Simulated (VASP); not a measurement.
The system is CrB3S2.

```
CELL_PARAMETERS angstrom
3.04702 0.00000 0.00000
-1.52351 2.63880 0.00000
0.00000 0.00000 18.47502
ATOMIC_POSITIONS crystal
Cr 0.00000 0.00000 0.75000
Cr 0.00000 0.00000 0.25000
B 0.66667 0.33333 0.37260
B 0.33333 0.66667 0.87260
B 0.33333 0.66667 0.62740
B 0.66667 0.33333 0.12740
B 0.00000 0.00000 0.50000
B 0.00000 0.00000 0.00000
S 0.33333 0.66667 0.43054
S 0.66667 0.33333 0.93054
S 0.33333 0.66667 0.06946
S 0.66667 0.33333 0.56946
```

The cell was generated, and may not be a known phase.

| Item | Value |
| --- | --- |
| Program | VASP 6.6.1 |
| Task | relaxation of cell and atoms |
| Functional | PBE |
| Potentials or basis | VASP PAW PBE potentials, release 64 (Cr_pv, B, S) |
| Cutoff | 600 eV |
| k mesh | 6 × 6 × 1 |
| Occupations | gaussian, width 0.1 eV |
| Spin | collinear spin, ferromagnetic start |
| Starting moments | [3.0, 3.0, 0.0, 0.0, 0.0, 0.0, 0.0, 0.0, 0.0, 0.0, 0.0, 0.0] μB |

At the start: pressure -6.9 GPa; volume 12.38 Å³/atom.

Question: Where does the relaxation end?

Answer: Over 17 steps the energy falls by 301.2 meV/atom and the volume is 9.93 Å³/atom (-19.8 %); space group P6_3/mmc (No. 194, to 0.1 Å) before and after; moment 2.06 μB per cell.

Step by step:
```
step  energy change (eV)  largest force (eV/Å)  pressure (GPa)  volume (Å³)
   1              0.0000                1.4672           -6.88       148.55
   2             -0.9980                1.6230           -1.19       137.32
   3             -1.2321                2.3504            5.17       129.24
   4             -1.8935                2.0763            3.92       127.25
   5             -2.7236                1.1281            1.49       121.25
   6             -3.4477                0.4495           -1.85       121.77
   7             -3.5239                0.3465           -1.78       121.91
   8             -3.5263                0.3285           -1.80       121.93
   9             -3.5678                0.2988           -0.02       119.94
  10             -3.5820                0.2614            2.23       117.61
  11             -3.5843                0.2931            1.00       118.50
  12             -3.5847                0.2850            1.36       118.24
  13             -3.6092                0.1187            0.52       118.72
  14             -3.6124                0.0742            0.08       118.98
  15             -3.6124                0.0710            0.08       118.97
  16             -3.6143                0.0428           -0.07       119.07
  17             -3.6144                0.0326           -0.11       119.11
```

Final structure:
```
CELL_PARAMETERS angstrom
2.90428 0.00000 0.00000
-1.45214 2.51518 0.00000
0.00000 0.00000 16.30549
ATOMIC_POSITIONS crystal
Cr 0.00000 0.00000 0.75000
Cr 0.00000 0.00000 0.25000
B 0.66667 0.33333 0.34259
B 0.33333 0.66667 0.84259
B 0.33333 0.66667 0.65741
B 0.66667 0.33333 0.15741
B 0.00000 0.00000 0.50000
B 0.00000 0.00000 0.00000
S 0.33333 0.66667 0.41668
S 0.66667 0.33333 0.91668
S 0.33333 0.66667 0.08332
S 0.66667 0.33333 0.58332
```

Caveat: the k points lie up to 0.42 Å⁻¹ apart in the final cell; the volume moved by over 15 % at a fixed basis, so the end points are rough; the run started ferromagnetic, and an antiferromagnetic order may lie lower in energy.

Cost: the PBE cell relaxation behind this (12 atoms in its input) took 34 min on one MPI rank of Intel Xeon 8259CL. Launch command: `mpirun -np 1 vasp_std > vasp.out`. The host was shared with other jobs, which can slow a run.
